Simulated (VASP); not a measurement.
# SiC2 (P-6m2) in VASP: notebook

The runs below take SiC2 through relaxation of cell and atoms, single point, with PBE.

Everything below comes from runs of VASP 6.6.1. Logs are shortened: lines on timing, memory, paths and dates and some standing lists are left out, and cuts for length are marked.

## 1. The cell of the first run

The structure is hexagonal, space group P-6m2 (No. 187). Conventional cell: a = 2.936 Å, b = 2.936 Å, c = 13.493 Å, α = 90.00°, β = 90.00°, γ = 120.00°. Si (site symmetry 3m) has 3 C at 1.70 Å within 2.3 Å. C (site symmetry 3m) has 3 Si at 1.70 Å within 2.3 Å. C (site symmetry -6m2) has 3 C at 1.70 Å within 2.3 Å. Within 2.3 Å of C (site symmetry -6m2) lie 3 C at 1.70 Å.

## 2. Relaxation of cell and atoms, PBE

INCAR reads:

```
PREC = Accurate
ENCUT = 1300
EDIFF = 1E-7
ISMEAR = 0
SIGMA = 0.1
LREAL = F
LASPH = T
NELM = 120
ALGO = Normal
ISIF = 3
LWAVE = F
LCHARG = F
GGA = PE
IBRION = 2
NSW = 100
EDIFFG = -0.01
GGA_COMPAT = F
NELMIN = 4
```

KPOINTS reads:

```
Automatic mesh
0
Gamma
  12 12 4
```

POSCAR reads:

```
SiC2
1.0
    2.9360329653      0.0000000000      0.0000000000
   -1.4680164827      2.5426791343      0.0000000000
    0.0000000000      0.0000000000     13.4931789594
Si C
2 4
Direct
    0.6666666667      0.3333333333      0.8299276411
    0.6666666667      0.3333333333      0.1700723589
    0.3333333333      0.6666666667      0.8304185752
    0.3333333333      0.6666666667      0.1695814248
    0.3333333333      0.6666666667      0.5000000000
    0.6666666667      0.3333333333      0.5000000000
```

Potentials or basis: VASP PAW PBE potentials, release 64 (Si, C_h).

Command:

```sh
$ cat potpaw_PBE.64/Si/POTCAR potpaw_PBE.64/C_h/POTCAR > POTCAR
$ mpirun -np 1 vasp_std > vasp.out
```

OUTCAR:

```text
PREC = Accurate
   ENCUT = 1300
   EDIFF = 1E-7
   ISMEAR = 0
   LREAL = F
   LASPH = T
   NELM = 120
   ISIF = 3
   GGA = PE
   IBRION = 2
   NSW = 100
   EDIFFG = -0.01
   NELMIN = 4

 ion  position               nearest neighbor table
   1  0.667  0.333  0.830-   3 1.70   3 1.70   3 1.70
   2  0.667  0.333  0.170-   4 1.70   4 1.70   4 1.70
   3  0.333  0.667  0.830-   1 1.70   1 1.70   1 1.70
   4  0.333  0.667  0.170-   2 1.70   2 1.70   2 1.70
   5  0.333  0.667  0.500-
   6  0.667  0.333  0.500-

  LATTYP: Found a hexagonal cell.
 ALAT       =     2.9360329653
 C/A-ratio  =     4.5957177998

  Lattice vectors:

 A1 = (   2.9360329653,   0.0000000000,   0.0000000000)
 A2 = (  -1.4680164827,   2.5426791343,   0.0000000000)
 A3 = (   0.0000000000,   0.0000000000,  13.4931789594)

Analysis of symmetry for initial positions (statically):
=====================================================================
 Subroutine PRICEL returns:
 Original cell was already a primitive cell.

 Routine SETGRP: Setting up the symmetry group for a
 hexagonal supercell.

 Subroutine GETGRP returns: Found 12 space group operations
 (whereof 12 operations were pure point group operations)
 out of a pool of 24 trial point group operations.

The static configuration has the point symmetry D_3h.

Analysis of symmetry for dynamics (positions and initial velocities):
=====================================================================
 Subroutine PRICEL returns:
 Original cell was already a primitive cell.

 Routine SETGRP: Setting up the symmetry group for a
 hexagonal supercell.

 Subroutine GETGRP returns: Found 12 space group operations
 (whereof 12 operations were pure point group operations)
 out of a pool of 24 trial point group operations.

The dynamic configuration has the point symmetry D_3h.

 Subroutine INISYM returns: Found 12 space group operations
 (whereof 12 operations are pure point group operations),
 and found     1 'primitive' translations

----------------------------------------------------------------------------------------

                                     Primitive cell

  volume of cell :     100.7318

  direct lattice vectors                    reciprocal lattice vectors
     2.936032965  0.000000000  0.000000000     0.340595631  0.196642979  0.000000000
    -1.468016483  2.542679134  0.000000000     0.000000000  0.393285958  0.000000000
     0.000000000  0.000000000 13.493178959     0.000000000  0.000000000  0.074111520

  length of vectors
     2.936032965  2.936032965 13.493178959     0.393285958  0.393285958  0.074111520

  position of ions in fractional coordinates (direct lattice)
     0.666666667  0.333333333  0.829927641
     0.666666667  0.333333333  0.170072359
     0.333333333  0.666666667  0.830418575
     0.333333333  0.666666667  0.169581425
     0.333333333  0.666666667  0.500000000
     0.666666667  0.333333333  0.500000000

  ion indices of the primitive-cell ions
   primitive index   ion index
                 1           1
                 2           2
                 3           3
                 4           4
                 5           5
                 6           6

----------------------------------------------------------------------------------------

 KPOINTS: Automatic mesh

Automatic generation of k-mesh.
 Grid dimensions read from file:
 generate k-points for:   12   12    4

 Generating k-lattice:

  Cartesian coordinates                     Fractional coordinates (reciprocal lattice)
     0.028382969  0.016386915  0.000000000     0.083333333 -0.000000000  0.000000000
     0.000000000  0.032773830  0.000000000     0.000000000  0.083333333  0.000000000
     0.000000000  0.000000000  0.018527880     0.000000000  0.000000000  0.250000000

  Length of vectors
     0.032773830  0.032773830  0.018527880

  Shift w.r.t. Gamma in fractional coordinates (k-lattice)
     0.000000000  0.000000000  0.000000000

 Subroutine IBZKPT returns following result:
 ===========================================

 Found     57 irreducible k-points:

 Following reciprocal coordinates:
            Coordinates               Weight
  0.000000  0.000000  0.000000      1.000000
  0.083333  0.000000  0.000000      6.000000
  0.166667  0.000000  0.000000      6.000000
  0.250000  0.000000  0.000000      6.000000
  0.333333  0.000000  0.000000      6.000000
  0.416667  0.000000  0.000000      6.000000
[... 16 lines left out ...]
  0.250000  0.000000  0.250000     12.000000
  0.333333  0.000000  0.250000     12.000000
 [... further k-points ...]
   k-points           NKPTS =     57   k-points in BZ     NKDIM =     57   number of bands    NBANDS=     16
   number of dos      NEDOS =    301   number of ions     NIONS =      6
   total plane-waves  NPLWV = 207360
   dimension x,y,z NGX =    36 NGY =   36 NGZ =  160
   dimension x,y,z NGXF=    72 NGYF=   72 NGZF=  320
   ions per type =               2   4
   NGX,Y,Z   is equivalent  to a cutoff of  20.38, 20.38, 19.71 a.u.
   NGXF,Y,Z  is equivalent  to a cutoff of  40.77, 40.77, 39.43 a.u.
 SYSTEM =  unknown system
   PREC   = accura    normal or accurate (medium, high low for compatibility)
   ISTART =      0    job   : 0-new  1-cont  2-samecut
   ICHARG =      2    charge: 1-file 2-atom 10-const
   ISPIN  =      1    spin polarized calculation?
   LNONCOLLINEAR =      F non collinear calculations
   LSORBIT =      F    spin-orbit coupling
   LASPH  =      T    aspherical Exc in radial PAW
   ENCUT  = 1300.0 eV  95.55 Ry    9.77 a.u.   8.63  8.63 39.67*2*pi/ulx,y,z
   NELM   =    120;   NELMIN=  4; NELMDL= -5     # of ELM steps
   EDIFF  = 0.1E-06   stopping-criterion for ELM
   LREAL  =      F    real-space projection
   EDIFFG = -.1E-01   stopping-criterion for IOM
   NSW    =    100    number of steps for IOM
   IBRION =      2    ionic relax: 0-MD 1-quasi-New 2-CG
   NFREE  =      1    steps in history (QN), initial steepest desc. (CG)
   ISIF   =      3    stress and relaxation
   ISYM   =      2    0-nonsym 1-usesym 2-fastsym
   POTIM  = 0.5000    time-step for ionic-motion
   TEBEG  =    0.0;   TEEND  =   0.0 temperature during run
   PSTRESS=    0.0 pullay stress
   NELECT =      24.0000    total number of electrons
   NUPDOWN=      -1.0000    fix difference up-down
   EMIN   =  10.00;   EMAX   =-10.00  energy-range for DOS
   EFERMI =   0.00;   METHOD = LEGACY
   ISMEAR =     0;   SIGMA  =   0.10  broadening in eV -4-tet -1-fermi 0-gaus
   EFERMI_NEDOS =   21; number of points for ismear=-14 and -15
   IALGO  =     38    algorithm
   IMIX   =      4    mixing-type and parameters
     AMIX     =   0.40;   BMIX     =  1.00
     AMIX_MAG =   1.60;   BMIX_MAG =  1.00
  volume/ion in A,a.u.               =      16.79       113.30
  Fermi-wavevector in a.u.,A,eV,Ry     =   1.014899  1.917882 14.014283  1.030021
  Thomas-Fermi vector in A             =   2.148154
   LORBIT       =      0    0 simple, 1 ext, 2 COOP (PROOUT), +10 PAW based schemes
   GGA     = PE    functional components
   LHFCALC =     F    Hartree Fock is set to
   AEXX    =    0.0000 exact exchange contribution
   IVDW    =     0    specifies the selected vdW correction
   LEPSILON=     F    determine dielectric tensor
   LRPA    =     F    only Hartree local field effects (RPA)
 conjugate gradient relaxation of ions
 non-spin polarized calculation
 Gauss-broadening in eV      SIGMA  =   0.10
  energy-cutoff  :     1300.00
  volume of cell :      100.73
 maximum number of plane-waves:     10766
 NGX is ok and might be reduce to    36

--------------------------------------- Ionic step        1  -------------------------------------------

 number of electron      24.0000000 magnetization

 Free energy of the ion-electron system (eV)
  ---------------------------------------------------
  ext. energy  EPLUGINS =         0.00000000
  ---------------------------------------------------
  free energy    TOTEN  =       -42.78063866 eV

  energy without entropy =      -42.77939055  energy(sigma->0) =      -42.78001460

------------------------ aborting loop because EDIFF is reached ----------------------------------------

  FORCE on cell =-STRESS in cart. coord.  units (eV):
  Direction    XX          YY          ZZ          XY          YZ          ZX
  --------------------------------------------------------------------------------------
  -------------------------------------------------------------------------------------
  Total       -0.1287983     -0.1287983      0.0481609      0.0000000      0.0000000     -0.0000000
  in kB       -2.0485849     -2.0485849      0.7660174      0.0000000      0.0000000     -0.0000000
  external PRESSURE =      -1.1103841 kB  Pullay stress =       0.0000000 kB
[... 65 lines left out ...]
  energy  without entropy=      -42.7792915363  energy(sigma->0) =      -42.77992162

--------------------------------------- Ionic step        3  -------------------------------------------

 number of electron      24.0000000 magnetization

 Free energy of the ion-electron system (eV)
  ---------------------------------------------------
  ext. energy  EPLUGINS =         0.00000000
  ---------------------------------------------------
  free energy    TOTEN  =       -42.78069542 eV

  energy without entropy =      -42.77944239  energy(sigma->0) =      -42.78006891

 E-fermi :   2.2653     XC(G=0):  -8.1223

 val. band max:        2.2528259910   @ k =   0.3333   0.3333   0.5000
 cond. band min:       2.2780324060   @ k =   0.3333   0.3333   0.5000
 fundamental gap:      0.0252064150
 Fermi energy:         2.2652717321

 k-point     1 :       0.0000    0.0000    0.0000
  band No.  band energies     occupation
      1     -13.5548      2.00000
      2     -12.1158      2.00000
      3     -12.0908      2.00000
      4      -2.5985      2.00000
      5      -2.1925      2.00000
      6      -1.7414      2.00000
[... 8 lines left out ...]
     15       6.8956      0.00000
     16       7.6199      0.00000
[... 420 lines left out ...]
  band No.  band energies     occupation
      1     -11.7423      2.00000
      2     -10.1573      2.00000
      3     -10.1361      2.00000
      4      -6.0624      2.00000
      5      -3.7774      2.00000
      6      -3.7590      2.00000
[... 8 lines left out ...]
     15       6.8190      0.00000
     16       7.1143      0.00000

 [... further k-points ...]
[... 5 lines left out ...]
  --------------------------------------------------------------------------------------
  -------------------------------------------------------------------------------------
  Total        0.0148253      0.0148253      0.0456234     -0.0000000     -0.0000000      0.0000000
  in kB        0.2359574      0.2359574      0.7261340     -0.0000000     -0.0000000      0.0000000
  external PRESSURE =       0.3993496 kB  Pullay stress =       0.0000000 kB
[... 21 lines left out ...]
  FREE ENERGIE OF THE ION-ELECTRON SYSTEM (eV)
  ---------------------------------------------------
  free  energy   TOTEN  =       -42.7806954199 eV

  energy  without entropy=      -42.7794423933  energy(sigma->0) =      -42.78006891

 reached required accuracy - stopping structural energy minimisation
```

Run time: 5.9 min. Hardware: 1 thread of AMD EPYC 9R45 (Zen 5), shared host; peak memory 0.68 GiB.

Results:

```
Free energy                           : -42.7807 eV
Relaxed volume                        : 16.78 Å³/atom
Relaxed cell                          : a = 2.935 Å, b = 2.935 Å, c = 13.495 Å, α = 90.00°, β = 90.00°, γ = 120.00°
Space group after relaxing (to 0.1 Å) : P-6m2 (No. 187)
Energy gained by relaxing             : 0.0 meV/atom
Ionic steps                           : 3
Pressure after relaxing               : 0.0 GPa
Largest force after relaxing          : 0.003 eV/Å
Band gap on the k mesh                : 0.03 eV
```

Forces in eV/Å, atoms in the order of the input:
```
Si   0.000  0.000 -0.003
Si   0.000  0.000  0.003
C    0.000  0.000 -0.002
C    0.000  0.000  0.002
C    0.000  0.000  0.000
C    0.000  0.000  0.000
```

Final structure:
```
Si C
1.0
     2.93485    0.00000    0.00000
    -1.46742    2.54165    0.00000
     0.00000    0.00000   13.49522
Si C
2 4
Direct
  0.66667 0.33333 0.82992
  0.66667 0.33333 0.17008
  0.33333 0.66667 0.83042
  0.33333 0.66667 0.16958
  0.33333 0.66667 0.50000
  0.66667 0.33333 0.50000
```

Levels at points of the mesh, in eV from the valence-band top:
```
           k point  band 8  band 9  band 10  band 11  band 12  band 13  band 14  band 15  band 16
(0.00, 0.00, 0.00)   -2.99   -1.12    -1.12    -1.12    -1.12     2.82     2.84     4.64     5.37
(0.50, 0.00, 0.00)   -2.74   -2.74    -1.60    -0.91    -0.68     1.20     2.57     2.95     3.12
(0.00, 0.00, 0.50)   -2.99   -1.12    -1.12    -1.12    -1.12     2.82     3.09     3.96     5.37
(0.50, 0.00, 0.50)   -2.74   -2.74    -1.60    -0.88    -0.70     1.19     2.61     2.95     3.08
```

## 3. Single point, PBE, collinear spin

This run uses another cell than the first one.

INCAR reads:

```
PREC     = Accurate       # precision mode
ENCUT    = 600            # plane-wave cutoff, eV
EDIFF    = 1E-6           # SCF threshold, eV
ISMEAR   = 0              # smearing method
SIGMA    = 0.1            # smearing width, eV
LREAL    = False          # projectors in reciprocal space
LASPH    = True           # aspherical terms in the spheres
NELM     = 200            # most SCF steps
ALGO     = Normal         # electronic algorithm
ISIF     = 2              # what is computed and relaxed
LWAVE    = False          # write WAVECAR
LCHARG   = False          # write CHGCAR
ISPIN    = 2              # spin polarisation
MAGMOM   = 0 0 1 1 1 1    # initial moments
LORBIT   = 11             # projections on sites
GGA      = PE             # functional
NBANDS   = 25             # bands
GGA_COMPAT= False
```

KPOINTS reads:

```
regular mesh
0
Gamma
  12 12 1
```

POSCAR reads:

```
SiC2
1.0
    2.0843654100      0.0000000000      0.0000000000
   -1.0421827000      1.8051134000      0.0000000000
    0.0000000000      0.0000000000     21.7005186200
Si C
2 4
Direct
    0.6666666700      0.3333333300      0.8333333300
    0.6666666700      0.3333333300      0.1666666700
    0.3333333300      0.6666666700      0.8333333300
    0.3333333300      0.6666666700      0.1666666700
    0.3333333300      0.6666666700      0.5000000000
    0.6666666700      0.3333333300      0.5000000000
```

Potentials or basis: VASP PAW PBE potentials, release 64 (Si, C).

Command:

```sh
$ cat potpaw_PBE.64/Si/POTCAR potpaw_PBE.64/C/POTCAR > POTCAR
$ mpirun -np 1 vasp_std > vasp.out
```

It took 1.7 min on 1 thread of Intel Xeon (Emerald Rapids), shared host; peak memory 0.3 GiB.

Results (log left out):

* Free energy: 28.9923 eV
* Pressure: 338.2 GPa
* Band gap on the k mesh: zero (filled and empty bands overlap)
* Net moment: 0.00 μB per cell
* Valence electrons inside the program's atomic spheres: Si 3.66; C 4.48, 3.45 (each value once)

Stress tensor (GPa, compression positive):
```
507.40   0.00   0.00
  0.00 507.40   0.00
  0.00   0.00  -0.33
```

Levels at points of the mesh, in eV from the Fermi level:
Spin up:
| k point | band 8 | band 9 | band 10 | band 11 | band 12 | band 13 | band 14 | band 15 | band 16 | band 17 |
| --- | --- | --- | --- | --- | --- | --- | --- | --- | --- | --- |
| (0.00, 0.00, 0.00) | -2.41 | -0.18 | -0.09 | -0.09 | -0.09 | -0.09 | 0.27 | 1.01 | 2.12 | 2.31 |
| (0.50, 0.00, 0.00) | -4.02 | -4.02 | -3.53 | -0.38 | -0.38 | 1.72 | 3.50 | 3.51 | 9.20 | 9.31 |
Spin down:
| k point | band 9 | band 10 | band 11 | band 12 | band 13 | band 14 | band 15 | band 16 |
| --- | --- | --- | --- | --- | --- | --- | --- | --- |
| (0.00, 0.00, 0.00) | -0.18 | -0.09 | -0.09 | -0.09 | -0.09 | 0.27 | 1.01 | 2.13 |
| (0.50, 0.00, 0.00) | -4.02 | -3.53 | -0.38 | -0.38 | 1.72 | 3.50 | 3.51 | 9.20 |

Caveat: atoms lie so close that the PAW spheres overlap strongly, which falsifies energies and pressures; the stress differs along the axes, from -0 to 507 GPa.

## 4. Single point, PBE

This run uses another cell than the first one, of 17.42 Å³/atom.

INCAR reads:

```
SYSTEM = SiC2
ALGO     = Normal         ! electronic algorithm
EDIFF    = 1E-6           ! SCF threshold, eV
ENCUT    = 600            ! plane-wave cutoff, eV
GGA      = PE             ! functional
GGA_COMPAT= .False.      
ISIF     = 2              ! what is computed and relaxed
ISMEAR   = 0              ! smearing method
LASPH    = .True.         ! aspherical terms in the spheres
LCHARG   = .False.        ! write CHGCAR
LREAL    = .False.        ! projectors in reciprocal space
LWAVE    = .False.        ! write WAVECAR
NBANDS   = 21             ! bands
NELM     = 120            ! most SCF steps
PREC     = Accurate       ! precision mode
SIGMA    = 0.1            ! smearing width, eV
```

KPOINTS reads:

```
k-points
0
Gamma
  12 12 4
  0 0 0
```

POSCAR reads:

```
SiC2
1.0
    2.9360384380      0.0000000000      0.0000000000
   -1.4680192190      2.5426838738      0.0000000000
    0.0000000000      0.0000000000     13.9992257474
Si C
2 4
Direct
    0.6666666667      0.3333333333      0.8250122770
    0.6666666667      0.3333333333      0.1749877230
    0.3333333333      0.6666666667      0.8255171274
    0.3333333333      0.6666666667      0.1744828726
    0.3333333333      0.6666666667      0.5000000000
    0.6666666667      0.3333333333      0.5000000000
```

Command:

```sh
$ cat potpaw_PBE.64/Si/POTCAR potpaw_PBE.64/C/POTCAR > POTCAR
$ mpirun -np 1 vasp_std > vasp.out
```

Wall time 84 s (1 thread of Intel Xeon (Emerald Rapids), shared host); peak memory 0.3 GiB.

The run converged. Its results:

```yaml
Free_energy: -42.7532 eV
Pressure: -0.1 GPa
Band_gap_on_the_k_mesh: zero (filled and empty bands touch)
```

Stress tensor (GPa, compression positive):
```
-0.16  0.00  0.00
 0.00 -0.16  0.00
 0.00  0.00 -0.06
```

Levels at points of the mesh, in eV from the Fermi level:
```tsv
k point	band 8	band 9	band 10	band 11	band 12	band 13	band 14	band 15	band 16	band 17
(0.00, 0.00, 0.00)	-2.98	-1.12	-1.12	-1.12	-1.12	2.80	2.82	4.43	5.36	5.36
(0.50, 0.00, 0.00)	-2.74	-2.74	-1.59	-0.87	-0.73	1.20	2.65	2.94	3.03	4.68
(0.00, 0.00, 0.50)	-2.98	-1.12	-1.12	-1.12	-1.12	2.81	3.04	3.83	5.36	5.36
(0.50, 0.00, 0.50)	-2.74	-2.74	-1.60	-0.85	-0.74	1.20	2.68	2.94	3.00	4.69
```

Caveat: semilocal functionals underestimate gaps, and a narrow one can read as zero.

## 5. Summary

```tsv
task	potentials or basis	spin	cell	k mesh	cutoff (eV)	gap on the mesh (eV)	pressure (GPa)
relaxation of cell and atoms	VASP PAW PBE potentials, release 64 (Si, C_h)	off	relaxed from a = 2.936, b = 2.936, c = 13.493 Å, angles 90.0, 90.0, 120.0°, 6 atoms, atomic positions A	12 × 12 × 4	1300	0.03	0.0
single point	VASP PAW PBE potentials, release 64 (Si, C)	collinear	a = 2.084, b = 2.084, c = 21.701 Å, angles 90.0, 90.0, 120.0°, 6 atoms, atomic positions B	12 × 12 × 1	600	none	338.2
single point	VASP PAW PBE potentials, release 64 (Si, C)	off	a = 2.936, b = 2.936, c = 13.999 Å, angles 90.0, 90.0, 120.0°, 6 atoms, atomic positions C	12 × 12 × 4	600	none	-0.1
```

Alike in all rows: level PBE; smearing gaussian 0.1 eV.

Caveats: atoms lie so close that the PAW spheres overlap strongly, which falsifies energies and pressures (at least some runs); the stress differs along the axes, from -0 to 507 GPa (at least some runs); semilocal functionals underestimate gaps, and a narrow one can read as zero (at least some runs).

Absolute energies hang on the potentials; compare differences alone.

The gap in the log of VASP goes by the Fermi energy; the results here count the filled bands.